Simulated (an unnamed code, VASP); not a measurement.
# Ag in VASP and in the unnamed code

The input INCAR:

```
PREC = Accurate ; ENCUT = 520
EDIFF = 1E-7 ; ISMEAR = 0
SIGMA = 0.15 ; LREAL = False
LASPH = True ; NELM = 100
ALGO = Fast ; ISIF = 2
LWAVE = False ; LCHARG = False
GGA = PS ; NBANDS = 12
```

The input KPOINTS:

```
regular mesh
0
Gamma
  26 26 26
```

Contents of POSCAR:

```
Ag
1.0
   -1.6931851937      1.6931851937      1.6528712605
    1.6931851937     -1.6931851937      1.6528712605
    1.6931851937      1.6931851937     -1.6528712605
Ag
1
Direct
    0.0000000000      0.0000000000      0.0000000000
```

Input for the unnamed code:

```yaml
crystal:
  lattice:
    - [-1.6931851937, 1.6931851937, 1.6528712605]
    - [1.6931851937, -1.6931851937, 1.6528712605]
    - [1.6931851937, 1.6931851937, -1.6528712605]
  atoms:
    - { symbol: Ag, position: [0.0, 0.0, 0.0] }
basis:
  ecutwfc: 420
kpoints:
  mp_grid: { grid: [26, 26, 26] }
hamiltonian:
  xc: pbesol
scf:
  occupations: { method: gaussian, width: 0.15 }
output:
  forces: true
  stress: true
  eigenvalues: true
```

Change from the starting cell: strain +0.050 along x and y, +0.025 along z, atoms carried along.

Alike in both runs: task single point; functional PBEsol; k mesh 26 × 26 × 26; occupations gaussian, width 0.15 eV; no spin polarisation.

|  | VASP | unnamed code |
| --- | --- | --- |
| version | VASP 6.6.1 | unnamed code |
| potentials or method | VASP PAW PBE potentials, release 64 (Ag) | scalar-relativistic, plane waves, PAW |
| plane-wave cutoff (eV) | 520 | 420 |
| valence electrons in the cell | 11 | 19 |

VASP gave:

| Item | Value |
| --- | --- |
| gap on the k mesh at the Fermi level (eV) | none |
| pressure (GPa) | -10.0 |
| traceless stress, the component that is largest in VASP (GPa) | -0.23 |

Problem. Which values does the unnamed code return?

Solution. gap on the k mesh at the Fermi level (eV): none; pressure (GPa): -9.9; traceless stress, the component that is largest in VASP (GPa): -0.24.

VASP's potentials were made for PBE, not for PBEsol. A gap of «none» marks a metal or a gap that the smearing closes. VASP's potentials hold 11 valence electrons a cell and the unnamed code's 19, so a difference there can come from the potentials and not from the codes.

How long it took:

- unnamed code: 5 s of wall time on 2 threads of an Intel Xeon 6975P-C (Granite Rapids), started by `dft run input.yaml --threads 2 --pin off --max-ram 5120MiB --backend cpu --events-out ev --progress --plain --runs-dir out`.

Each time is that of a single run on a shared host, so it is rough. A time includes anything else that the run computed. The unnamed code was a development build.
